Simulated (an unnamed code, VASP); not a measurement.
**Two plane-wave programs on Si**

```
Si
1.0
    -0.07551    2.72827    2.72827
     2.72827   -0.07551    2.72827
     2.72827    2.72827   -0.07551
Si
2
Direct
  0.99840 0.99840 0.99840
  0.25160 0.25160 0.25160
```

Change from the starting cell: epitaxial_111 strain +3.0%.

Alike in both runs: task single point; functional PBE; k mesh 8 × 8 × 8; occupations fermi-dirac, width 0.02 eV; no spin polarisation.

|  | VASP | unnamed code |
| --- | --- | --- |
| version | VASP 6.6.1 | unnamed code |
| potentials or method | VASP PAW PBE potentials, release 64 (Si) | plane waves, PAW |
| plane-wave cutoff (eV) | 520 | 420 |
| valence electrons in the cell | 8 | 8 |

The unnamed code gave:

```
pressure (GPa)                                                : -2.7
traceless stress, the component that is largest in VASP (GPa) : 1.96
rms of the force components (eV/Å)                            : 0.013
```

Problem. Which values does VASP return?

Solution. Pressure (GPa): -2.8; traceless stress, the component that is largest in VASP (GPa): 1.97; rms of the force components (eV/Å): 0.012.

Atom by atom the forces differ by 0.001 eV/Å (rms over components).

How long it took:

- unnamed code: 0.8 s of wall time on 2 threads of an AMD EPYC 7R13 (Zen 3), started by `dft run input.yaml --threads 2 --pin off --max-ram 20275MiB --backend cpu --events-out ev --progress --plain --runs-dir out`.

Each time is that of a single run on a host shared with other jobs, which can slow it. A time includes anything else that the run computed. The unnamed code was a development build. These times show the scale of the cost.
